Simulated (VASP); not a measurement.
# BaWF (P4/nmm) in VASP: single point with PBE

Aim: the single point of BaWF with PBE.

All numbers are computed with VASP 6.6.1; they aren't measurements. Logs are shortened: lines on timing, memory, paths and dates and some standing lists are left out, and cuts for length are marked.

## 1. The cell of the first run

The structure is tetragonal, space group P4/nmm (No. 129). Conventional cell: a = 4.171 Å, b = 4.171 Å, c = 7.137 Å, α = 90.00°, β = 90.00°, γ = 90.00°. Within 3.2 Å of Ba (site symmetry 4mm) lie 4 F at 2.41 Å and 1 W at 2.70 Å. W (site symmetry 4mm) has 5 Ba at 2.70 to 3.58 Å and 4 W at 3.03 Å within 3.6 Å. Within 3.2 Å of F (site symmetry -4m2) lie 4 Ba at 2.41 Å and 4 F at 2.95 Å.

## 2. Single point, PBE

INCAR

```
SYSTEM = BaWF
  PREC = Accurate
  ENCUT = 600
  EDIFF = 1E-6
  ISMEAR = -1
  SIGMA = 0.0149
  LREAL = .False.
  LASPH = .True.
  NELM = 120
  ALGO = Normal
  ISIF = 2
  LWAVE = .False.
  LCHARG = .False.
  GGA = PE
  NBANDS = 40
  GGA_COMPAT = .False.
```

KPOINTS

```
Automatic mesh
0
Gamma
  6 6 4
  0 0 0
```

POSCAR

```
BaWF
1.0
    4.1714790000      0.0000000000      0.0000000000
    0.0000000000      4.1714790000      0.0000000000
    0.0000000000      0.0000000000      7.1365090000
Ba W F
2 2 2
Direct
    0.2500000000      0.2500000000      0.1686180590
    0.7500000000      0.7500000000      0.8313819410
    0.2500000000      0.2500000000      0.5470466099
    0.7500000000      0.7500000000      0.4529533901
    0.7500000000      0.2500000000      0.0000000000
    0.2500000000      0.7500000000      0.0000000000
```

Potentials or basis: VASP PAW PBE potentials, release 64 (Ba_sv, W_sv, F).

Started as:

```sh
cat potpaw_PBE.64/Ba_sv/POTCAR potpaw_PBE.64/W_sv/POTCAR potpaw_PBE.64/F/POTCAR > POTCAR
mpirun -np 1 vasp_std > vasp.out
```

OUTCAR:

```text
SYSTEM = BaWF
   PREC = Accurate
   ENCUT = 600
   EDIFF = 1E-6
   ISMEAR = -1
   LREAL = .False.
   LASPH = .True.
   NELM = 120
   ISIF = 2
   GGA = PE

 ion  position               nearest neighbor table
   1  0.250  0.250  0.169-   5 2.41   6 2.41   6 2.41   5 2.41   3 2.70   4 3.58   4 3.58   4 3.58
                             4 3.58   2 3.81   2 3.81   2 3.81   2 3.81
   2  0.750  0.750  0.831-   5 2.41   6 2.41   5 2.41   6 2.41   4 2.70   3 3.58   3 3.58   3 3.58
                             3 3.58   1 3.81   1 3.81   1 3.81   1 3.81
   3  0.250  0.250  0.547-   1 2.70   4 3.03   4 3.03   4 3.03   4 3.03   2 3.58   2 3.58   2 3.58
                             2 3.58
   4  0.750  0.750  0.453-   2 2.70   3 3.03   3 3.03   3 3.03   3 3.03   1 3.58   1 3.58   1 3.58
                             1 3.58
   5  0.750  0.250  0.000-   1 2.41   2 2.41   2 2.41   1 2.41
   6  0.250  0.750  0.000-   1 2.41   2 2.41   1 2.41   2 2.41

  LATTYP: Found a simple tetragonal cell.
 ALAT       =     4.1714790000
 C/A-ratio  =     1.7107862703

  Lattice vectors:

 A1 = (   4.1714790000,   0.0000000000,   0.0000000000)
 A2 = (   0.0000000000,   4.1714790000,   0.0000000000)
 A3 = (   0.0000000000,   0.0000000000,   7.1365090000)

Analysis of symmetry for initial positions (statically):
=====================================================================
 Subroutine PRICEL returns:
 Original cell was already a primitive cell.

 Routine SETGRP: Setting up the symmetry group for a
 simple tetragonal supercell.

 Subroutine GETGRP returns: Found 16 space group operations
 (whereof  4 operations were pure point group operations)
 out of a pool of 16 trial point group operations.

The static configuration has the point symmetry C_2h.
 The point group associated with its full space group is D_4h.

Analysis of symmetry for dynamics (positions and initial velocities):
=====================================================================
 Subroutine PRICEL returns:
 Original cell was already a primitive cell.

 Routine SETGRP: Setting up the symmetry group for a
 simple tetragonal supercell.

 Subroutine GETGRP returns: Found 16 space group operations
 (whereof  4 operations were pure point group operations)
 out of a pool of 16 trial point group operations.

The dynamic configuration has the point symmetry C_2h.
 The point group associated with its full space group is D_4h.

 Subroutine INISYM returns: Found 16 space group operations
 (whereof  4 operations are pure point group operations),
 and found     1 'primitive' translations

----------------------------------------------------------------------------------------

                                     Primitive cell

  volume of cell :     124.1841

  direct lattice vectors                    reciprocal lattice vectors
     4.171479000  0.000000000  0.000000000     0.239723129  0.000000000  0.000000000
     0.000000000  4.171479000  0.000000000     0.000000000  0.239723129  0.000000000
     0.000000000  0.000000000  7.136509000     0.000000000  0.000000000  0.140124534

  length of vectors
     4.171479000  4.171479000  7.136509000     0.239723129  0.239723129  0.140124534

  position of ions in fractional coordinates (direct lattice)
     0.250000000  0.250000000  0.168618059
     0.750000000  0.750000000  0.831381941
     0.250000000  0.250000000  0.547046610
     0.750000000  0.750000000  0.452953390
     0.750000000  0.250000000  0.000000000
     0.250000000  0.750000000  0.000000000

  ion indices of the primitive-cell ions
   primitive index   ion index
                 1           1
                 2           2
                 3           3
                 4           4
                 5           5
                 6           6

----------------------------------------------------------------------------------------

 KPOINTS: Automatic mesh

Automatic generation of k-mesh.
 Grid dimensions read from file:
 generate k-points for:    6    6    4

 Generating k-lattice:

  Cartesian coordinates                     Fractional coordinates (reciprocal lattice)
     0.039953855  0.000000000  0.000000000     0.166666667  0.000000000  0.000000000
     0.000000000  0.039953855  0.000000000     0.000000000  0.166666667  0.000000000
     0.000000000  0.000000000  0.035031134     0.000000000  0.000000000  0.250000000

  Length of vectors
     0.039953855  0.039953855  0.035031134

  Shift w.r.t. Gamma in fractional coordinates (k-lattice)
     0.000000000  0.000000000  0.000000000

 Subroutine IBZKPT returns following result:
 ===========================================

 Found     30 irreducible k-points:

 Following reciprocal coordinates:
            Coordinates               Weight
  0.000000  0.000000  0.000000      1.000000
  0.166667  0.000000  0.000000      4.000000
  0.333333  0.000000  0.000000      4.000000
  0.500000  0.000000  0.000000      2.000000
  0.166667  0.166667  0.000000      4.000000
  0.333333  0.166667  0.000000      8.000000
[... 16 lines left out ...]
  0.333333  0.000000  0.500000      4.000000
  0.500000  0.000000  0.500000      2.000000
 [... further k-points ...]
   k-points           NKPTS =     30   k-points in BZ     NKDIM =     30   number of bands    NBANDS=     40
   number of dos      NEDOS =    301   number of ions     NIONS =      6
   total plane-waves  NPLWV =  77760
   dimension x,y,z NGX =    36 NGY =   36 NGZ =   60
   dimension x,y,z NGXF=    72 NGYF=   72 NGZF=  120
   ions per type =               2   2   2
   NGX,Y,Z   is equivalent  to a cutoff of  14.35, 14.35, 13.98 a.u.
   NGXF,Y,Z  is equivalent  to a cutoff of  28.69, 28.69, 27.95 a.u.
 SYSTEM =  BaWF
   PREC   = accura    normal or accurate (medium, high low for compatibility)
   ISTART =      0    job   : 0-new  1-cont  2-samecut
   ICHARG =      2    charge: 1-file 2-atom 10-const
   ISPIN  =      1    spin polarized calculation?
   LNONCOLLINEAR =      F non collinear calculations
   LSORBIT =      F    spin-orbit coupling
   LASPH  =      T    aspherical Exc in radial PAW
   ENCUT  =  600.0 eV  44.10 Ry    6.64 a.u.   8.33  8.33 14.25*2*pi/ulx,y,z
   NELM   =    120;   NELMIN=  2; NELMDL= -5     # of ELM steps
   EDIFF  = 0.1E-05   stopping-criterion for ELM
   LREAL  =      F    real-space projection
   EDIFFG = 0.1E-04   stopping-criterion for IOM
   NSW    =      0    number of steps for IOM
   IBRION =     -1    ionic relax: 0-MD 1-quasi-New 2-CG
   NFREE  =      0    steps in history (QN), initial steepest desc. (CG)
   ISIF   =      2    stress and relaxation
   ISYM   =      2    0-nonsym 1-usesym 2-fastsym
   POTIM  = 0.5000    time-step for ionic-motion
   TEBEG  =    0.0;   TEEND  =   0.0 temperature during run
   PSTRESS=    0.0 pullay stress
   NELECT =      62.0000    total number of electrons
   NUPDOWN=      -1.0000    fix difference up-down
   EMIN   =  10.00;   EMAX   =-10.00  energy-range for DOS
   EFERMI =   0.00;   METHOD = LEGACY
   ISMEAR =    -1;   SIGMA  =   0.01  broadening in eV -4-tet -1-fermi 0-gaus
   EFERMI_NEDOS =   21; number of points for ismear=-14 and -15
   IALGO  =     38    algorithm
   IMIX   =      4    mixing-type and parameters
     AMIX     =   0.40;   BMIX     =  1.00
     AMIX_MAG =   1.60;   BMIX_MAG =  1.00
  volume/ion in A,a.u.               =      20.70       139.67
  Fermi-wavevector in a.u.,A,eV,Ry     =   1.298724  2.454232 22.948717  1.686683
  Thomas-Fermi vector in A             =   2.430034
   LORBIT       =      0    0 simple, 1 ext, 2 COOP (PROOUT), +10 PAW based schemes
   GGA     = PE    functional components
   LHFCALC =     F    Hartree Fock is set to
   AEXX    =    0.0000 exact exchange contribution
   IVDW    =     0    specifies the selected vdW correction
   LEPSILON=     F    determine dielectric tensor
   LRPA    =     F    only Hartree local field effects (RPA)
 non-spin polarized calculation
  energy-cutoff  :      600.00
  volume of cell :      124.18
 maximum number of plane-waves:      4169
 NGX is ok and might be reduce to    36

 number of electron      62.0000022 magnetization

 Free energy of the ion-electron system (eV)
  ---------------------------------------------------
  ext. energy  EPLUGINS =         0.00000000
  ---------------------------------------------------
  free energy    TOTEN  =       -34.60035886 eV

  energy without entropy =      -34.59567102  energy(sigma->0) =      -34.59801494

 E-fermi :   4.7511     XC(G=0): -10.5492

 val. band max:        4.7243377661   @ k =   0.3333   0.0000   0.5000
 cond. band min:       4.7520016089   @ k =   0.1667   0.0000   0.0000
 fundamental gap:      0.0276638428
 Fermi energy:         4.7511032256

 k-point     1 :       0.0000    0.0000    0.0000
  band No.  band energies     occupation
      1     -69.1475      2.00000
      2     -69.1163      2.00000
      3     -33.4329      2.00000
      4     -33.4329      2.00000
      5     -33.3496      2.00000
      6     -33.3124      2.00000
[... 32 lines left out ...]
     39       8.8950      0.00000
     40       9.6428      0.00000

 k-point     2 :       0.1667    0.0000    0.0000
  band No.  band energies     occupation
      1     -69.1454      2.00000
      2     -69.1184      2.00000
      3     -33.4264      2.00000
      4     -33.4146      2.00000
      5     -33.3371      2.00000
      6     -33.3202      2.00000
[... 32 lines left out ...]
     39       9.5416      0.00000
     40       9.8751      0.00000

 k-point     3 :       0.3333    0.0000    0.0000
  band No.  band energies     occupation
      1     -69.1397      2.00000
      2     -69.1240      2.00000
      3     -33.4058      2.00000
      4     -33.3645      2.00000
      5     -33.3427      2.00000
      6     -33.3041      2.00000
[... 32 lines left out ...]
     39       9.9565      0.00000
     40      10.0993      0.00000

 k-point     4 :       0.5000    0.0000    0.0000
  band No.  band energies     occupation
      1     -69.1318      2.00000
      2     -69.1318      2.00000
      3     -33.3746      2.00000
      4     -33.3746      2.00000
      5     -33.2955      2.00000
      6     -33.2955      2.00000
[... 32 lines left out ...]
     39      10.1204      0.00000
     40      10.1204      0.00000
[... 772 lines left out ...]
     39       8.9822      0.00000
     40       9.2445      0.00000

 k-point    23 :       0.3333    0.0000    0.5000
  band No.  band energies     occupation
      1     -69.1397      2.00000
      2     -69.1240      2.00000
      3     -33.4058      2.00000
      4     -33.3645      2.00000
      5     -33.3427      2.00000
      6     -33.3041      2.00000
[... 32 lines left out ...]
     39       9.4924      0.00000
     40       9.6399      0.00000

 k-point    24 :       0.5000    0.0000    0.5000
  band No.  band energies     occupation
      1     -69.1318      2.00000
      2     -69.1318      2.00000
      3     -33.3746      2.00000
      4     -33.3746      2.00000
      5     -33.2955      2.00000
      6     -33.2955      2.00000
[... 32 lines left out ...]
     39       9.9113      0.00000
     40       9.9127      0.00000

 [... further k-points ...]
[... 5 lines left out ...]
  --------------------------------------------------------------------------------------
  -------------------------------------------------------------------------------------
  Total        2.4412829      2.4412829     27.2531632      0.0000000     -0.0000000      0.0000000
  in kB       31.4965324     31.4965324    351.6102748      0.0000000     -0.0000000      0.0000000
  external PRESSURE =     138.2011132 kB  Pullay stress =       0.0000000 kB

 VOLUME and BASIS-vectors are now :
 -----------------------------------------------------------------------------
  energy-cutoff  :      600.00
  volume of cell :      124.18
      direct lattice vectors                 reciprocal lattice vectors
     4.171479000  0.000000000  0.000000000     0.239723129  0.000000000  0.000000000
     0.000000000  4.171479000  0.000000000     0.000000000  0.239723129  0.000000000
     0.000000000  0.000000000  7.136509000     0.000000000  0.000000000  0.140124534

 POSITION                                       TOTAL-FORCE (eV/Angst)
 -----------------------------------------------------------------------------------
      1.04287      1.04287      1.20334         0.000000      0.000000     -0.187503
      3.12861      3.12861      5.93316         0.000000      0.000000      0.187503
      1.04287      1.04287      3.90400        -0.000000      0.000000      0.422876
      3.12861      3.12861      3.23251         0.000000     -0.000000     -0.422876
      3.12861      1.04287      0.00000         0.000000     -0.000000     -0.000000
      1.04287      3.12861      0.00000        -0.000000      0.000000     -0.000000
 -----------------------------------------------------------------------------------
    total drift:                                0.000000      0.000000      0.000000

  FREE ENERGIE OF THE ION-ELECTRON SYSTEM (eV)
  ---------------------------------------------------
  free  energy   TOTEN  =       -34.6003588645 eV

  energy  without entropy=      -34.5956710160  energy(sigma->0) =      -34.59801494
```

It took 3.4 min on 1 thread of Intel Xeon 8481C, shared host; peak memory 0.36 GiB.

Results:

```
Free energy            : -34.6004 eV
Pressure               : 13.8 GPa
Largest force          : 0.423 eV/Å
Band gap on the k mesh : zero (bands 31 and 32 overlap by 0.82 eV)
```

Forces on the atoms (eV/Å):
```
Ba   0.000  0.000 -0.188
Ba   0.000  0.000  0.188
W    0.000  0.000  0.423
W    0.000  0.000 -0.423
F    0.000  0.000  0.000
F    0.000  0.000  0.000
```

Stress tensor (GPa, compression positive):
```
 3.15  0.00  0.00
 0.00  3.15  0.00
 0.00  0.00 35.16
```

Caveat: the stress differs along the axes, from 3 to 35 GPa; spin-orbit coupling is left out, which moves the levels of the heavy elements.

The gap in the log of VASP goes by the Fermi energy; the results here count the filled bands.